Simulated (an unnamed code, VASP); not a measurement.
**In3Se: VASP beside the unnamed code**

```
CELL_PARAMETERS angstrom
4.64656 0.00000 0.00000
0.00000 4.64656 0.00000
0.00000 0.00000 4.74042
ATOMIC_POSITIONS crystal
In 0.00000 0.50000 0.50000
In 0.50000 0.00000 0.50000
In 0.50000 0.50000 0.00000
Se 0.00000 0.00000 0.00000
```

Alike in both runs: task single point; functional PBEsol; dispersion D3(BJ); k mesh 10 × 10 × 10; occupations gaussian, width 0.15 eV; no spin polarisation.

```csv
,VASP,unnamed code
version,VASP 6.6.1,unnamed code
potentials or method,"VASP PAW PBE potentials, release 64 (In_d, Se)","scalar-relativistic, plane waves, PAW"
plane-wave cutoff (eV),520,420
valence electrons in the cell,45,55
```

```tsv
	VASP	unnamed code	unnamed code less VASP
gap on the k mesh at the Fermi level (eV)	none	none	-
pressure (GPa)	-2.5	-2.5	0.00
```

VASP's potentials were made for PBE, not for PBEsol, and the unnamed code warns of the same on its side. A gap of «none» marks a metal or a gap that the smearing closes. VASP's potentials hold 45 valence electrons a cell and the unnamed code's 55, so a difference there can come from the potentials and not from the codes.

How long it took:

- unnamed code: 6 s of wall time on 2 threads of an Intel Xeon 6975P-C (Granite Rapids), started by `dft run input.yaml --threads 2 --pin off --max-ram 4096MiB --backend cpu --events-out ev --progress --plain --runs-dir out`.

Each time is that of a single run on a host shared with other jobs, which can slow it. A run may also have computed things that aren't shown. The unnamed code was a development build. These times show the scale of the cost.
